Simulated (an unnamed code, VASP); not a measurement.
## Zr2C in VASP and in the unnamed code

```
Zr C
1.0
     3.98124   -2.25769    0.00000
     3.98124    2.25769    0.00000
     0.00000    0.00000    4.39710
Zr C
4 2
Direct
  0.89000 0.45000 0.25000
  0.55000 0.11000 0.25000
  0.45000 0.89000 0.75000
  0.11000 0.55000 0.75000
  0.78000 0.22000 0.75000
  0.22000 0.78000 0.25000
```

Alike in both runs: task relaxation of cell and atoms; functional PBE; k mesh 4 × 4 × 4; occupations gaussian, width 0.1 eV; no spin polarisation.

|  | VASP | unnamed code |
| --- | --- | --- |
| version | VASP 6.6.1 | unnamed code |
| potentials or method | VASP PAW PBE potentials, release 64 (Zr_sv, C), cutoff 600 eV | scalar-relativistic, plane waves, PAW |
| valence electrons in the cell | 56 | 56 |

The unnamed code gave:

| Quantity | Value |
| --- | --- |
| gap on the k mesh at the Fermi level, each at its own relaxed structure (eV) | none |
| relaxed volume (Å³/atom) | 17.01 |
| relaxed cell length with the largest relative difference (Å) | 5.905 |

Q: What did VASP give for the same quantities?

A: gap on the k mesh at the Fermi level, each at its own relaxed structure (eV): none; relaxed volume (Å³/atom): 16.88; relaxed cell length with the largest relative difference (Å): 5.858.

A gap of «none» marks a metal or a gap that the smearing closes.

The k mesh is coarse, so the values compare programs but aren't converged. Noted on VASP's run: the volume moved by over 15 %.

How long it took:

|  | VASP | unnamed code |
| --- | --- | --- |
| wall time | not given | 99 s |
| run on | 1 core | 1 thread |
| processor | AMD EPYC 9R45 (Zen 5) | Arm Neoverse V1 |
| launch command | `mpirun -np 1 vasp_std > vasp.out` | `dft run input.yaml --threads 1 --pin off --max-ram 2560MiB --backend cpu --events-out ev --progress --plain --runs-dir out` |

Each time is that of a single run on a shared host, so it is rough. The unnamed code's time covers its whole relaxation, of 20 steps. The unnamed code was a development build. These times show the scale of the cost.
